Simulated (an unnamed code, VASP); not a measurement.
# Two plane-wave programs on SiNi

```xyz
8
Lattice="4.5037 0.0000 0.0000 0.0000 4.5037 0.0000 0.0000 0.0000 4.5037" Properties=species:S:1:pos:R:3 pbc="T T T"
Ni    0.6733    0.6733    0.6733
Ni    2.9252    1.5785    3.8304
Ni    3.8304    2.9252    1.5785
Ni    1.5785    3.8304    2.9252
Si    3.8139    3.8139    3.8139
Si    1.5620    2.9417    0.6898
Si    0.6898    1.5620    2.9417
Si    2.9417    0.6898    1.5620
```

Alike in both runs: task single point; functional PBEsol; k mesh 5 × 5 × 5; occupations fermi-dirac, width 0.05 eV; collinear spin; fixed moment 1 μB.

|  | VASP | unnamed code |
| --- | --- | --- |
| version | VASP 6.6.1 | unnamed code |
| potentials or method | VASP PAW PBE potentials, release 64 (Ni_sv_GW, Si) | unnamed-code PAW |
| plane-wave cutoff (eV) | 690 | 420 |
| valence electrons in the cell | 88 | 88 |

|  | VASP | unnamed code | unnamed code less VASP |
| --- | --- | --- | --- |
| pressure (GPa) | -4.6 | -4.1 | +0.54 |
| rms of the force components (eV/Å) | 0.018 | 0.020 | +0.0015 |
| net moment per atom (μB) | 0.13 | 0.13 | 0.000 |
| size of the moment on the site where the two differ most (μB) | 0.04 | 0.04 | +0.003 |

VASP's potentials were made for PBE, not for PBEsol. Site moments also hang on the region over which each program counts them. Atom by atom the forces differ by 0.001 eV/Å (rms over components).

Run times:

- unnamed code: 1.5 s of wall time on 4 threads of an AMD EPYC 9R45 (Zen 5), started by `dft run input.yaml --threads 4 --pin off --max-ram 11264MiB --backend cpu --events-out ev --progress --plain --runs-dir out`.

Each run was timed once on a shared host, so it is rough. A time includes anything else that the run computed. The unnamed code was a development build. These times show the scale of the cost.
